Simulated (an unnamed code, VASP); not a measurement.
LuH4: VASP beside the unnamed code

```
CELL_PARAMETERS angstrom
-2.38362 2.38362 2.38362
2.38362 -2.38362 2.38362
2.38362 2.38362 -2.38362
ATOMIC_POSITIONS crystal
Lu 0.00000 0.00000 0.00000
H 0.50000 0.50000 0.50000
H 0.00000 0.00000 0.50000
H 0.00000 0.50000 0.00000
H 0.50000 0.00000 0.00000
```

Alike in both runs: functional PBE; k mesh 12 × 12 × 12; occupations gaussian, width 0.1 eV; no spin polarisation.

The unnamed code relaxed the structure, and its values are those at the end. VASP's run is a single point on that final structure, the one shown.

|  | VASP | unnamed code |
| --- | --- | --- |
| version | VASP 6.6.1 | unnamed code |
| potentials or method | VASP PAW PBE potentials, release 64 (Lu, H) | scalar-relativistic, plane waves, PAW |
| plane-wave cutoff (eV) | 520 | 420 |
| valence electrons in the cell | 29 | 29 |

|  | VASP | unnamed code | unnamed code less VASP |
| --- | --- | --- | --- |
| gap on the k mesh at the Fermi level (eV) | none | none | - |
| pressure (GPa) | 0.2 | 0.0 | -0.16 |

A gap of «none» marks a metal or a gap that the smearing closes.

Spin-orbit coupling is off throughout.

How long it took:

- unnamed code: 19 s of wall time on 1 thread of an Arm Neoverse V2, started by `dft run input.yaml --threads 1 --pin off --max-ram 2560MiB --backend cpu --events-out ev --progress --plain --runs-dir out`.

Each time is that of a single run on a host shared with other jobs, which can slow it. The unnamed code's time covers its whole relaxation, of 4 steps. The unnamed code was a development build.
